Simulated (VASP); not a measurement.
# Ge2Sb2Te5 (P-3m1) in VASP: notebook, part 2 of 2

VASP 6.6.1. The steps go on from the part before.

## 6. Single point, PBE

This run uses another cell than the first one, of 30.20 Å³/atom.

The input, INCAR:

```
PREC = Accurate
ENCUT = 520
EDIFF = 1E-6
ISMEAR = 0
SIGMA = 0.03
LREAL = False
LASPH = True
NELM = 60
ALGO = Normal
ISIF = 2
LWAVE = False
LCHARG = False
GGA = PE
NBANDS = 44
```

The input, KPOINTS:

```
Automatic mesh
0
Gamma
  9 9 2
```

The input, POSCAR:

```
Ge2Sb2Te5
1.0
    4.0650000000      0.0000000000      0.0000000000
   -2.0325000000      3.5203932664      0.0000000000
    0.0000000000      0.0000000000     18.9909000000
Ge Sb Te
2 2 5
Direct
    0.0000000000      0.0000000000      0.3314713560
    0.0000000000      0.0000000000      0.6685286440
    0.3333333333      0.6666666667      0.1121550832
    0.6666666667      0.3333333333      0.8878449168
    0.0000000000      0.0000000000      0.0000000000
    0.3333333333      0.6666666667      0.7913602895
    0.6666666667      0.3333333333      0.2086397105
    0.3333333333      0.6666666667      0.4097504733
    0.6666666667      0.3333333333      0.5902495267
```

Potentials or basis: VASP PAW PBE potentials, release 64 (Ge_d, Sb, Te).

Started as:

```console
cat potpaw_PBE.64/Ge_d/POTCAR potpaw_PBE.64/Sb/POTCAR potpaw_PBE.64/Te/POTCAR > POTCAR
mpirun -np 1 vasp_std > vasp.out
```

OUTCAR:

```text
PREC = Accurate
   ENCUT = 520
   EDIFF = 1E-6
   ISMEAR = 0
   LREAL = False
   LASPH = True
   NELM = 60
   ISIF = 2
   GGA = PE

 ion  position               nearest neighbor table
   1  0.000  0.000  0.331-   8 2.78   8 2.78   8 2.78
   2  0.000  0.000  0.669-   9 2.78   9 2.78   9 2.78
   3  0.333  0.667  0.112-   7 2.98   7 2.98   7 2.98   5 3.17   5 3.17   5 3.17
   4  0.667  0.333  0.888-   6 2.98   6 2.98   6 2.98   5 3.17   5 3.17   5 3.17
[... 1345 lines left out ...]
  Total        6.0287599      6.0287599      0.4833871      0.0000000      0.0000000      0.0000000
  in kB       35.5419532     35.5419532      2.8497604      0.0000000      0.0000000      0.0000000
  external PRESSURE =      24.6445556 kB  Pullay stress =       0.0000000 kB

 VOLUME and BASIS-vectors are now :
 -----------------------------------------------------------------------------
  energy-cutoff  :      520.00
  volume of cell :      271.77
      direct lattice vectors                 reciprocal lattice vectors
     4.065000000  0.000000000  0.000000000     0.246002460  0.142029587  0.000000000
    -2.032500000  3.520393266  0.000000000     0.000000000  0.284059173  0.000000000
     0.000000000  0.000000000 18.990900000     0.000000000  0.000000000  0.052656799

 POSITION                                       TOTAL-FORCE (eV/Angst)
 -----------------------------------------------------------------------------------
      0.00000      0.00000      6.29494         0.000000      0.000000     -0.088089
      0.00000      0.00000     12.69596         0.000000     -0.000000      0.088089
     -0.00000      2.34693      2.12993         0.000000     -0.000000     -0.164102
      2.03250      1.17346     16.86097        -0.000000      0.000000      0.164102
      0.00000      0.00000      0.00000         0.000000      0.000000      0.000000
     -0.00000      2.34693     15.02864        -0.000000      0.000000     -0.101618
      2.03250      1.17346      3.96226         0.000000      0.000000      0.101618
     -0.00000      2.34693      7.78153        -0.000000      0.000000      0.064436
      2.03250      1.17346     11.20937         0.000000     -0.000000     -0.064436
 -----------------------------------------------------------------------------------
    total drift:                               -0.000000     -0.000000      0.000000

  FREE ENERGIE OF THE ION-ELECTRON SYSTEM (eV)
  ---------------------------------------------------
  free  energy   TOTEN  =       -33.5748945733 eV

  energy  without entropy=      -33.5738560485  energy(sigma->0) =      -33.57437531
```

OSZICAR:

```text
N       E                     dE             d eps       ncg     rms          rms(c)
DAV:   1     0.596337907346E+03    0.59634E+03   -0.27442E+04  2676   0.205E+03
DAV:   2     0.647505911826E+02   -0.53159E+03   -0.50980E+03  2264   0.588E+02
DAV:   3    -0.271696119608E+02   -0.91920E+02   -0.88474E+02  2500   0.152E+02
DAV:   4    -0.335675318934E+02   -0.63979E+01   -0.62695E+01  2544   0.469E+01
DAV:   5    -0.337978167431E+02   -0.23028E+00   -0.22923E+00  2952   0.896E+00    0.117E+01
DAV:   6    -0.336426763904E+02    0.15514E+00   -0.11268E+00  2944   0.473E+00    0.843E+00
DAV:   7    -0.339603720961E+02   -0.31770E+00   -0.32631E+00  2832   0.677E+00    0.230E+00
DAV:   8    -0.335633846635E+02    0.39699E+00   -0.12163E+00  2940   0.504E+00    0.640E-01
DAV:   9    -0.335761804951E+02   -0.12796E-01   -0.18039E-01  2480   0.137E+00    0.662E-01
DAV:  10    -0.335758144194E+02    0.36608E-03   -0.98621E-03  2824   0.388E-01    0.581E-01
DAV:  11    -0.335762189590E+02   -0.40454E-03   -0.73085E-04  2620   0.118E-01    0.469E-01
DAV:  12    -0.335751736315E+02    0.10453E-02   -0.21405E-03  2536   0.196E-01    0.411E-01
DAV:  13    -0.335750492182E+02    0.12441E-03   -0.10531E-03  2668   0.895E-02    0.371E-01
DAV:  14    -0.335751120106E+02   -0.62792E-04   -0.55517E-05  2312   0.363E-02    0.414E-01
DAV:  15    -0.335749921513E+02    0.11986E-03   -0.68239E-05  2732   0.369E-02    0.305E-01
DAV:  16    -0.335748895945E+02    0.10256E-03   -0.48626E-04  2584   0.835E-02    0.100E-01
DAV:  17    -0.335748945528E+02   -0.49583E-05   -0.83769E-05  2136   0.305E-02    0.107E-01
DAV:  18    -0.335748945733E+02   -0.20567E-07   -0.26406E-06  2188   0.795E-03
   1 F= -.33574895E+02 E0= -.33574375E+02  d E =-.103852E-02
```

Run time: 3.7 min. Hardware: 1 thread of AMD EPYC 9R45 (Zen 5), shared host; peak memory 0.47 GiB.

Results:

```yaml
Free_energy: -33.5749 eV
Pressure: 2.5 GPa
Largest_force: 0.164 eV/Å
Band_gap_on_the_k_mesh: zero (bands 34 and 35 overlap by 0.41 eV)
```

Forces on the atoms (eV/Å):
```
Ge   0.000  0.000 -0.088
Ge   0.000  0.000  0.088
Sb   0.000  0.000 -0.164
Sb   0.000  0.000  0.164
Te   0.000  0.000  0.000
Te   0.000  0.000 -0.102
Te   0.000  0.000  0.102
Te   0.000  0.000  0.064
Te   0.000  0.000 -0.064
```

Levels at points of the mesh, in eV from the Fermi level:
| k point | band 32 | band 33 | band 34 | band 35 | band 36 | band 37 |
| --- | --- | --- | --- | --- | --- | --- |
| (0.00, 0.00, 0.00) | -0.91 | -0.81 | 0.37 | 0.55 | 0.60 | 0.60 |
| (0.00, 0.00, 0.50) | -1.00 | -0.37 | 0.21 | 0.61 | 0.61 | 0.62 |

Caveat: spin-orbit coupling is left out, which moves the levels of the heavy elements; this functional lacks dispersion, which binds layers or chains, so the pressure and a relaxed spacing across them are unreliable.

## 7. Summary

| cell | gap on the mesh (eV) | pressure (GPa) | largest force (eV/Å) |
| --- | --- | --- | --- |
| a = 4.065, b = 4.065, c = 18.087 Å, angles 90.0, 90.0, 120.0°, 9 atoms | none | 5.5 | 0.60 |
| a = 4.065, b = 4.065, c = 18.388 Å, angles 90.0, 90.0, 120.0°, 9 atoms | none | 4.4 | 0.44 |
| a = 4.065, b = 4.065, c = 18.689 Å, angles 90.0, 90.0, 120.0°, 9 atoms | none | 3.4 | 0.28 |
| a = 4.165, b = 4.165, c = 18.087 Å, angles 90.0, 90.0, 120.0°, 9 atoms | 0.01 | 2.5 | 0.28 |
| a = 4.065, b = 4.065, c = 18.991 Å, angles 90.0, 90.0, 120.0°, 9 atoms | none | 2.5 | 0.16 |

Alike in all rows: task single point; level PBE; potentials or basis VASP PAW PBE potentials, release 64 (Ge_d, Sb, Te); no spin polarisation; k mesh 9 × 9 × 2; cutoff (eV) 520; smearing gaussian 0.03 eV.

Caveats: spin-orbit coupling is left out, which moves the levels of the heavy elements; this functional lacks dispersion, which binds layers or chains, so the pressure and a relaxed spacing across them are unreliable; the cell stands under pressure (at least some runs).

Absolute energies hang on the potentials; compare differences alone.
